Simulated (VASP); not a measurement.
# GaN in VASP: single point with PBE+D3(BJ)

Aim: the single point of GaN with PBE+D3(BJ).

Everything below comes from runs of VASP 6.6.1. Logs are shortened: lines on timing, memory, paths and dates and some standing lists are left out, and cuts for length are marked.

**1. The cell of the first run**

The cell holds a slab with vacuum, 2 atoms: a = 3.207 Å, b = 3.207 Å, c = 17.000 Å, α = 90.00°, β = 90.00°, γ = 120.00°.

**2. Single point, PBE+D3(BJ)**

Input file INCAR:

```
ALGO = Normal ; DIPOL = 0.5 0.5 0.235
EDIFF = 1E-6 ; ENCUT = 520
GGA = PE ; GGA_COMPAT = F
IDIPOL = 3 ; ISIF = 2
ISMEAR = 0 ; IVDW = 12
LASPH = T ; LCHARG = T
LDIPOL = T ; LELF = T
LREAL = F ; LVACPOTAV = T
LVHAR = T ; LWAVE = F
NBANDS = 16 ; NELM = 120
NELMDL = -8 ; PREC = Accurate
SIGMA = 0.05
```

Input file KPOINTS:

```
k-points
0
Gamma
  9 9 1
```

Input file POSCAR:

```
GaN
1.0
    3.2065728721      0.0000000000      0.0000000000
   -1.6032864360      2.7769735663      0.0000000000
    0.0000000000      0.0000000000     17.0000000000
Ga N
1 1
Direct
    0.3333333333      0.6666666667      0.2352941176
    0.6666666667      0.3333333333      0.2352941176
```

Potentials or basis: VASP PAW PBE potentials, release 64 (Ga_d, N).

Command:

```sh
$ cat potpaw_PBE.64/Ga_d/POTCAR potpaw_PBE.64/N/POTCAR > POTCAR
$ mpirun -np 1 vasp_std > vasp.out
```

OUTCAR:

```text
EDIFF = 1E-6
   ENCUT = 520
   GGA = PE
   ISIF = 2
   ISMEAR = 0
   IVDW = 12
   LASPH = T
   LREAL = F
   NELM = 120
   NELMDL = -8
   PREC = Accurate
 IVDW          = 12

 ion  position               nearest neighbor table
   1  0.333  0.667  0.235-   2 1.85   2 1.85   2 1.85
   2  0.667  0.333  0.235-   1 1.85   1 1.85   1 1.85

  LATTYP: Found a hexagonal cell.
 ALAT       =     3.2065728721
 C/A-ratio  =     5.3016103728

  Lattice vectors:

 A1 = (   3.2065728721,   0.0000000000,   0.0000000000)
 A2 = (  -1.6032864360,   2.7769735663,   0.0000000000)
 A3 = (   0.0000000000,   0.0000000000,  17.0000000000)

Analysis of symmetry for initial positions (statically):
=====================================================================
 Subroutine PRICEL returns:
 Original cell was already a primitive cell.

 Routine SETGRP: Setting up the symmetry group for a
 hexagonal supercell.

 Subroutine GETGRP returns: Found 12 space group operations
 (whereof  6 operations were pure point group operations)
 out of a pool of 24 trial point group operations.

The static configuration has the point symmetry C_3v.
 The point group associated with its full space group is D_3h.

Analysis of symmetry for dynamics (positions and initial velocities):
=====================================================================
 Subroutine PRICEL returns:
 Original cell was already a primitive cell.

 Routine SETGRP: Setting up the symmetry group for a
 hexagonal supercell.

 Subroutine GETGRP returns: Found 12 space group operations
 (whereof  6 operations were pure point group operations)
 out of a pool of 24 trial point group operations.

The dynamic configuration has the point symmetry C_3v.
 The point group associated with its full space group is D_3h.

 Subroutine INISYM returns: Found 12 space group operations
 (whereof  6 operations are pure point group operations),
 and found     1 'primitive' translations

----------------------------------------------------------------------------------------

                                     Primitive cell

  volume of cell :     151.3777

  direct lattice vectors                    reciprocal lattice vectors
     3.206572872  0.000000000  0.000000000     0.311859434  0.180052128  0.000000000
    -1.603286436  2.776973566  0.000000000     0.000000000  0.360104256  0.000000000
     0.000000000  0.000000000 17.000000000     0.000000000  0.000000000  0.058823529

  length of vectors
     3.206572872  3.206572872 17.000000000     0.360104256  0.360104256  0.058823529

[... 72 lines left out ...]
   NFREE  =      0    steps in history (QN), initial steepest desc. (CG)
   ISIF   =      2    stress and relaxation
   ISYM   =      2    0-nonsym 1-usesym 2-fastsym
   POTIM  = 0.5000    time-step for ionic-motion
   TEBEG  =    0.0;   TEEND  =   0.0 temperature during run
   PSTRESS=    0.0 pullay stress
   NELECT =      18.0000    total number of electrons
   NUPDOWN=      -1.0000    fix difference up-down
   EMIN   =  10.00;   EMAX   =-10.00  energy-range for DOS
   EFERMI =   0.00;   METHOD = LEGACY
   ISMEAR =     0;   SIGMA  =   0.05  broadening in eV -4-tet -1-fermi 0-gaus
   EFERMI_NEDOS =   21; number of points for ismear=-14 and -15
   IALGO  =     38    algorithm
   IMIX   =      4    mixing-type and parameters
     AMIX     =   0.40;   BMIX     =  1.00
     AMIX_MAG =   1.60;   BMIX_MAG =  1.00
  volume/ion in A,a.u.               =      75.69       510.77
  Fermi-wavevector in a.u.,A,eV,Ry     =   0.805029  1.521285  8.817559  0.648072
  Thomas-Fermi vector in A             =   1.913197
   LORBIT       =      0    0 simple, 1 ext, 2 COOP (PROOUT), +10 PAW based schemes
   GGA     = PE    functional components
   LHFCALC =     F    Hartree Fock is set to
   AEXX    =    0.0000 exact exchange contribution
   IVDW    =    12    specifies the selected vdW correction
   LEPSILON=     F    determine dielectric tensor
   LRPA    =     F    only Hartree local field effects (RPA)
 non-spin polarized calculation
 Gauss-broadening in eV      SIGMA  =   0.05
  energy-cutoff  :      520.00
  volume of cell :      151.38
 maximum number of plane-waves:      4122
 NGX is ok and might be reduce to    24
   NGX = 11   NGY = 11   NGZ = 63

 dipolmoment           0.000000      0.000000      0.000077 electrons x Angstroem

 number of electron      17.9999989 magnetization

 dipolmoment           0.000000      0.000000     -0.000001 electrons x Angstroem

 Free energy of the ion-electron system (eV)
  ---------------------------------------------------
  ext. energy  EPLUGINS =         0.00000000
  ---------------------------------------------------
  free energy    TOTEN  =       -11.45442972 eV

  energy without entropy =      -11.45442972  energy(sigma->0) =      -11.45442972

 E-fermi :  -3.4784     XC(G=0):  -2.5691

 val. band max:       -3.7487504953   @ k =   0.3333   0.3333   0.0000
 cond. band min:      -1.5622789233   @ k =   0.0000   0.0000   0.0000
 fundamental gap:      2.1864715720
 Fermi energy:        -3.4783959664

 k-point     1 :       0.0000    0.0000    0.0000
  band No.  band energies     occupation
      1     -19.0315      2.00000
      2     -17.1056      2.00000
      3     -17.1056      2.00000
      4     -16.8624      2.00000
      5     -16.8624      2.00000
      6     -16.1939      2.00000
[... 205 lines left out ...]
      3     -16.9669      2.00000
      4     -16.9152      2.00000
      5     -16.8013      2.00000
      6     -14.6501      2.00000
[... 8 lines left out ...]
     15       7.4060      0.00000
     16       7.7428      0.00000

------------------------ aborting loop because EDIFF is reached ----------------------------------------

 Edisp (eV)   -0.17739

 E8    (eV) :    -0.0752

  FORCE on cell =-STRESS in cart. coord.  units (eV):
  Direction    XX          YY          ZZ          XY          YZ          ZX
  --------------------------------------------------------------------------------------
  -------------------------------------------------------------------------------------
  Total      -0.05854    -0.05854    -0.01429    -0.00000     0.00000     0.00000
  in kB      -0.61958    -0.61958    -0.15124    -0.00000     0.00000     0.00000
  external pressure =       -0.46 kB  Pullay stress =        0.00 kB

 VOLUME and BASIS-vectors are now :
 -----------------------------------------------------------------------------
  energy-cutoff  :      520.00
  volume of cell :      151.38
      direct lattice vectors                 reciprocal lattice vectors
     3.206572872  0.000000000  0.000000000     0.311859434  0.180052128  0.000000000
    -1.603286436  2.776973566  0.000000000     0.000000000  0.360104256  0.000000000
     0.000000000  0.000000000 17.000000000     0.000000000  0.000000000  0.058823529

 POSITION                                       TOTAL-FORCE (eV/Angst)
 -----------------------------------------------------------------------------------
     -0.00000      1.85132      4.00000        -0.000000      0.000000     -0.000000
      1.60329      0.92566      4.00000         0.000000     -0.000000      0.000000
 -----------------------------------------------------------------------------------
    total drift:                                0.000006     -0.000003     -0.000189

  FREE ENERGIE OF THE ION-ELECTRON SYSTEM (eV)
  ---------------------------------------------------
  free  energy   TOTEN  =       -11.6318157981 eV

  energy  without entropy=      -11.6318157981  energy(sigma->0) =      -11.63181580

 vacuum level on the upper side and lower side of the slab         1.546         1.546
```

OSZICAR:

```text
N       E                     dE             d eps       ncg     rms          rms(c)
DAV:   1     0.122081960466E+03    0.12208E+03   -0.82160E+03   384   0.100E+03
DAV:   2     0.458284804602E+01   -0.11750E+03   -0.10805E+03   488   0.248E+02
DAV:   3    -0.135466399573E+02   -0.18129E+02   -0.17911E+02   440   0.924E+01
[... 17 lines left out ...]
DAV:  21    -0.114544086772E+02   -0.54765E-04   -0.67282E-06   408   0.160E-02    0.417E-03
DAV:  22    -0.114544251205E+02   -0.16443E-04   -0.90874E-07   368   0.646E-03    0.140E-03
DAV:  23    -0.114544283947E+02   -0.32742E-05   -0.15761E-07   320   0.396E-03    0.584E-04
DAV:  24    -0.114544295905E+02   -0.11958E-05   -0.71957E-08   320   0.196E-03    0.267E-04
DAV:  25    -0.114544297151E+02   -0.12463E-06   -0.13013E-08   312   0.148E-03
   1 F= -.11631816E+02 E0= -.11631816E+02  d E =-.139841E-15
```

It took 62 s on 1 thread of Intel Xeon (Emerald Rapids), shared host; peak memory 0.25 GiB.

What came out:

- Free energy: -11.6318 eV
- Band gap on the k mesh: 2.19 eV (least direct gap 2.48 eV)
- Dispersion energy per atom: -0.089 eV
